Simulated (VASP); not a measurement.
# CO2 (I-42d) in VASP: single point with PBEsol

Aim: the single point of CO2 with PBEsol.

Everything below comes from runs of VASP 6.6.1. Logs are shortened: lines on timing, memory, paths and dates and some standing lists are left out, and cuts for length are marked.

## 1. The cell of the first run

It takes space group I-42d (No. 122, tetragonal). Conventional cell: a = 3.949 Å, b = 3.949 Å, c = 6.028 Å, α = 90.00°, β = 90.00°, γ = 90.00°. Within 1.9 Å of C (site symmetry -4) lie 4 O at 1.40 Å. O (site symmetry 2) has 2 C at 1.40 Å within 1.9 Å.

## 2. Single point, PBEsol

File INCAR:

```
SYSTEM = CO2
PREC = Accurate ; ENCUT = 600
EDIFF = 1E-6 ; ISMEAR = 1
SIGMA = 0.1 ; LREAL = .FALSE.
LASPH = .TRUE. ; NELM = 120
ALGO = Normal ; ISIF = 2
LWAVE = .FALSE. ; LCHARG = .TRUE.
GGA = PS ; LELF = .TRUE.
LVHAR = .TRUE. ; NBANDS = 25
GGA_COMPAT = .FALSE.
```

File KPOINTS:

```
Automatic mesh
0
G
  6 6 6
  0 0 0
```

File POSCAR:

```
CO2
1.0
   -1.9747270000      1.9747270000      3.0140580000
    1.9747270000     -1.9747270000      3.0140580000
    1.9747270000      1.9747270000     -3.0140580000
C O
2 4
Direct
    0.7500000000      0.2500000000      0.5000000000
    0.0000000000      0.0000000000      0.0000000000
    0.7097980000      0.1250000000      0.0847980000
    0.0402020000      0.6250000000      0.9152020000
    0.3750000000      0.2902020000      0.4152020000
    0.8750000000      0.9597980000      0.5847980000
```

Potentials or basis: VASP PAW PBE potentials, release 64 (C, O).

Launch:

```console
cat potpaw_PBE.64/C/POTCAR potpaw_PBE.64/O/POTCAR > POTCAR
mpirun -np 1 vasp_std > vasp.out
```

OUTCAR:

```text
SYSTEM = CO2
   PREC = Accurate
   ENCUT = 600
   EDIFF = 1E-6
   ISMEAR = 1
   LREAL = .FALSE.
   LASPH = .TRUE.
   NELM = 120
   ISIF = 2
   GGA = PS

 ion  position               nearest neighbor table
   1  0.750  0.250  0.500-   3 1.40   4 1.40   6 1.40   5 1.40
   2  0.000  0.000  0.000-   3 1.40   5 1.40   6 1.40   4 1.40
   3  0.710  0.125  0.085-   1 1.40   2 1.40
   4  0.040  0.625  0.915-   1 1.40   2 1.40
   5  0.375  0.290  0.415-   2 1.40   1 1.40
   6  0.875  0.960  0.585-   1 1.40   2 1.40

  LATTYP: Found a body centered tetragonal cell.
 ALAT       =     3.9494540000
 C/A-ratio  =     1.5263162959

  Lattice vectors:

 A1 = (  -1.9747270000,   1.9747270000,   3.0140580000)
 A2 = (   1.9747270000,  -1.9747270000,   3.0140580000)
 A3 = (   1.9747270000,   1.9747270000,  -3.0140580000)

Analysis of symmetry for initial positions (statically):
=====================================================================
 Subroutine PRICEL returns:
 Original cell was already a primitive cell.

 Routine SETGRP: Setting up the symmetry group for a
 body centered tetragonal supercell.

 Subroutine GETGRP returns: Found  8 space group operations
 (whereof  4 operations were pure point group operations)
 out of a pool of 16 trial point group operations.

The static configuration has the point symmetry S_4 .
 The point group associated with its full space group is D_2d.

Analysis of symmetry for dynamics (positions and initial velocities):
=====================================================================
 Subroutine PRICEL returns:
 Original cell was already a primitive cell.

 Routine SETGRP: Setting up the symmetry group for a
 body centered tetragonal supercell.

 Subroutine GETGRP returns: Found  8 space group operations
 (whereof  4 operations were pure point group operations)
 out of a pool of 16 trial point group operations.

The dynamic configuration has the point symmetry S_4 .
 The point group associated with its full space group is D_2d.

 Subroutine INISYM returns: Found  8 space group operations
 (whereof  4 operations are pure point group operations),
 and found     1 'primitive' translations

----------------------------------------------------------------------------------------

                                     Primitive cell

  volume of cell :      47.0138

  direct lattice vectors                    reciprocal lattice vectors
    -1.974727000  1.974727000  3.014058000     0.000000000  0.253199556  0.165889309
     1.974727000 -1.974727000  3.014058000     0.253199556  0.000000000  0.165889309
     1.974727000  1.974727000 -3.014058000     0.253199556  0.253199556  0.000000000

  length of vectors
     4.108970562  4.108970562  4.108970562     0.302703284  0.302703284  0.358078246

  position of ions in fractional coordinates (direct lattice)
     0.750000000  0.250000000  0.500000000
     0.000000000  0.000000000  0.000000000
     0.709798000  0.125000000  0.084798000
     0.040202000  0.625000000  0.915202000
     0.375000000  0.290202000  0.415202000
     0.875000000  0.959798000  0.584798000

  ion indices of the primitive-cell ions
   primitive index   ion index
                 1           1
                 2           2
                 3           3
                 4           4
                 5           5
                 6           6

----------------------------------------------------------------------------------------

 KPOINTS: Automatic mesh

Automatic generation of k-mesh.
 Grid dimensions read from file:
 generate k-points for:    6    6    6

 Generating k-lattice:

  Cartesian coordinates                     Fractional coordinates (reciprocal lattice)
     0.000000000  0.042199926  0.027648218     0.166666667 -0.000000000  0.000000000
     0.042199926  0.000000000  0.027648218    -0.000000000  0.166666667  0.000000000
     0.042199926  0.042199926  0.000000000     0.000000000  0.000000000  0.166666667

  Length of vectors
     0.050450547  0.050450547  0.059679708

  Shift w.r.t. Gamma in fractional coordinates (k-lattice)
     0.000000000  0.000000000  0.000000000

 Subroutine IBZKPT returns following result:
 ===========================================

 Found     30 irreducible k-points:

 Following reciprocal coordinates:
            Coordinates               Weight
  0.000000  0.000000  0.000000      1.000000
  0.166667 -0.000000  0.000000      8.000000
  0.333333 -0.000000  0.000000      8.000000
  0.500000 -0.000000  0.000000      4.000000
  0.166667  0.166667  0.000000      8.000000
  0.333333  0.166667  0.000000     16.000000
[... 16 lines left out ...]
 -0.333333 -0.333333  0.166667      8.000000
 -0.166667 -0.333333  0.166667      8.000000
 [... further k-points ...]
   k-points           NKPTS =     30   k-points in BZ     NKDIM =     30   number of bands    NBANDS=     25
   number of dos      NEDOS =    301   number of ions     NIONS =      6
   total plane-waves  NPLWV =  46656
   dimension x,y,z NGX =    36 NGY =   36 NGZ =   36
   dimension x,y,z NGXF=    72 NGYF=   72 NGZF=   72
   ions per type =               2   4
   NGX,Y,Z   is equivalent  to a cutoff of  14.57, 14.57, 14.57 a.u.
   NGXF,Y,Z  is equivalent  to a cutoff of  29.13, 29.13, 29.13 a.u.
 SYSTEM =  CO2
   PREC   = accura    normal or accurate (medium, high low for compatibility)
   ISTART =      0    job   : 0-new  1-cont  2-samecut
   ICHARG =      2    charge: 1-file 2-atom 10-const
   ISPIN  =      1    spin polarized calculation?
   LNONCOLLINEAR =      F non collinear calculations
   LSORBIT =      F    spin-orbit coupling
   LASPH  =      T    aspherical Exc in radial PAW
   ENCUT  =  600.0 eV  44.10 Ry    6.64 a.u.   8.21  8.21  8.21*2*pi/ulx,y,z
   NELM   =    120;   NELMIN=  2; NELMDL= -5     # of ELM steps
   EDIFF  = 0.1E-05   stopping-criterion for ELM
   LREAL  =      F    real-space projection
   EDIFFG = 0.1E-04   stopping-criterion for IOM
   NSW    =      0    number of steps for IOM
   IBRION =     -1    ionic relax: 0-MD 1-quasi-New 2-CG
   NFREE  =      0    steps in history (QN), initial steepest desc. (CG)
   ISIF   =      2    stress and relaxation
   ISYM   =      2    0-nonsym 1-usesym 2-fastsym
   POTIM  = 0.5000    time-step for ionic-motion
   TEBEG  =    0.0;   TEEND  =   0.0 temperature during run
   PSTRESS=    0.0 pullay stress
   NELECT =      32.0000    total number of electrons
   NUPDOWN=      -1.0000    fix difference up-down
   EMIN   =  10.00;   EMAX   =-10.00  energy-range for DOS
   EFERMI =   0.00;   METHOD = LEGACY
   ISMEAR =     1;   SIGMA  =   0.10  broadening in eV -4-tet -1-fermi 0-gaus
   EFERMI_NEDOS =   21; number of points for ismear=-14 and -15
   IALGO  =     38    algorithm
   IMIX   =      4    mixing-type and parameters
     AMIX     =   0.40;   BMIX     =  1.00
     AMIX_MAG =   1.60;   BMIX_MAG =  1.00
  volume/ion in A,a.u.               =       7.84        52.88
  Fermi-wavevector in a.u.,A,eV,Ry     =   1.440068  2.721333 28.215694  2.073795
  Thomas-Fermi vector in A             =   2.558853
   LORBIT       =      0    0 simple, 1 ext, 2 COOP (PROOUT), +10 PAW based schemes
   GGA     = PS    functional components
   LHFCALC =     F    Hartree Fock is set to
   AEXX    =    0.0000 exact exchange contribution
   IVDW    =     0    specifies the selected vdW correction
   LEPSILON=     F    determine dielectric tensor
   LRPA    =     F    only Hartree local field effects (RPA)
 non-spin polarized calculation
 Methfessel and Paxton  Order N= 1 SIGMA  =   0.10
  energy-cutoff  :      600.00
  volume of cell :       47.01
 maximum number of plane-waves:      1588
 NGX is ok and might be reduce to    36

 number of electron      31.9999994 magnetization

 Free energy of the ion-electron system (eV)
  ---------------------------------------------------
  ext. energy  EPLUGINS =         0.00000000
  ---------------------------------------------------
  free energy    TOTEN  =       -46.11524578 eV

  energy without entropy =      -46.11610330  energy(sigma->0) =      -46.11553162

 E-fermi :   2.1252     XC(G=0): -11.3353

 val. band max:        2.0693635038   @ k =   0.5000  -0.0000   0.0000
 cond. band min:       9.5971730926   @ k =   0.0000   0.0000   0.0000
 fundamental gap:      7.5278095889
 Fermi energy:         2.1252352057

 k-point     1 :       0.0000    0.0000    0.0000
  band No.  band energies     occupation
      1     -21.8700      2.00000
      2     -16.7673      2.00000
      3     -16.7673      2.00000
      4     -16.1526      2.00000
      5     -12.5044      2.00000
      6      -7.5877      2.00000
[... 17 lines left out ...]
     24      16.9419      0.00000
     25      16.9419      0.00000

 k-point     2 :       0.1667   -0.0000    0.0000
  band No.  band energies     occupation
      1     -21.6927      2.00000
      2     -17.1998      2.00000
      3     -16.8105      2.00000
      4     -16.3381      2.00000
      5     -11.9669      2.00000
      6      -7.5736      2.00000
[... 17 lines left out ...]
     24      16.8008      0.00000
     25      17.1245      0.00000

 k-point     3 :       0.3333   -0.0000    0.0000
  band No.  band energies     occupation
      1     -21.2311      2.00000
      2     -18.1974      2.00000
      3     -16.8770      2.00000
      4     -16.4912      2.00000
      5     -11.1058      2.00000
      6      -7.5525      2.00000
[... 552 lines left out ...]
 k-point    23 :      -0.3333   -0.3333    0.1667
  band No.  band energies     occupation
      1     -20.7994      2.00000
      2     -18.7517      2.00000
      3     -17.0030      2.00000
      4     -16.8437      2.00000
      5     -10.0043      2.00000
      6      -7.6718      2.00000
[... 17 lines left out ...]
     24      16.3040      0.00000
     25      16.3958      0.00000

 k-point    24 :      -0.1667   -0.3333    0.1667
  band No.  band energies     occupation
      1     -21.2524      2.00000
      2     -18.0137      2.00000
      3     -16.9027      2.00000
      4     -16.7784      2.00000
      5     -10.7607      2.00000
      6      -7.3228      2.00000
[... 17 lines left out ...]
     24      16.3814      0.00000
     25      16.5828      0.00000

 [... further k-points ...]

------------------------ aborting loop because EDIFF is reached ----------------------------------------

  FORCE on cell =-STRESS in cart. coord.  units (eV):
  Direction    XX          YY          ZZ          XY          YZ          ZX
  --------------------------------------------------------------------------------------
  -------------------------------------------------------------------------------------
  Total       -1.4230846     -1.4230846     -1.9225251      0.0000000      0.0000000      0.0000000
  in kB      -48.4970781    -48.4970781    -65.5174325      0.0000000      0.0000000      0.0000000
  external PRESSURE =     -54.1705296 kB  Pullay stress =       0.0000000 kB

 VOLUME and BASIS-vectors are now :
 -----------------------------------------------------------------------------
  energy-cutoff  :      600.00
  volume of cell :       47.01
      direct lattice vectors                 reciprocal lattice vectors
    -1.974727000  1.974727000  3.014058000     0.000000000  0.253199556  0.165889309
     1.974727000 -1.974727000  3.014058000     0.253199556  0.000000000  0.165889309
     1.974727000  1.974727000 -3.014058000     0.253199556  0.253199556  0.000000000

 POSITION                                       TOTAL-FORCE (eV/Angst)
 -----------------------------------------------------------------------------------
     -0.00000      1.97473      1.50703        -0.000000      0.000000      0.000000
      0.00000      0.00000      0.00000        -0.000000      0.000000     -0.000000
     -0.98736      1.32227      2.26054        -0.000000      0.123659      0.000000
      2.96209      0.65246     -0.75351        -0.000000     -0.123659      0.000000
      0.65246      0.98736      0.75351        -0.123659     -0.000000      0.000000
      1.32227      0.98736      3.76757         0.123659      0.000000      0.000000
 -----------------------------------------------------------------------------------
    total drift:                                0.000001      0.000001      0.000001

  FREE ENERGIE OF THE ION-ELECTRON SYSTEM (eV)
  ---------------------------------------------------
  free  energy   TOTEN  =       -46.1152457798 eV

  energy  without entropy=      -46.1161033003  energy(sigma->0) =      -46.11553162
```

Run time: 60 s. Hardware: 1 thread of Intel Xeon (Emerald Rapids), shared host; peak memory 0.21 GiB.

Results:

```
Free energy            : -46.1152 eV
Pressure               : -5.4 GPa
Largest force          : 0.124 eV/Å
Band gap on the k mesh : 7.53 eV (least direct gap 8.00 eV)
```

Forces on the atoms (eV/Å):
```
C    0.000  0.000  0.000
C    0.000  0.000  0.000
O    0.000  0.124  0.000
O    0.000 -0.124  0.000
O   -0.124  0.000  0.000
O    0.124  0.000  0.000
```

Stress tensor (GPa, compression positive):
```
-4.85  0.00  0.00
 0.00 -4.85  0.00
 0.00  0.00 -6.55
```

Levels at points of the mesh, in eV from the valence-band top:
```
           k point  band 14  band 15  band 16  band 17  band 18  band 19
(0.00, 0.00, 0.00)    -0.88    -0.88    -0.48     7.53     9.01     9.11
(0.50, 0.00, 0.00)    -1.37    -0.41     0.00     8.08     9.35     9.52
(0.50, 0.50, 0.00)    -0.64    -0.50    -0.50     8.74     8.74     9.80
(0.50, 0.50, 0.50)    -2.85     0.00     0.00     8.72     8.72    10.55
```

Caveat: the cell stands under tension; the PAW data sets were made with another functional, which shifts forces and pressure a little. A k mesh can miss the band edges.
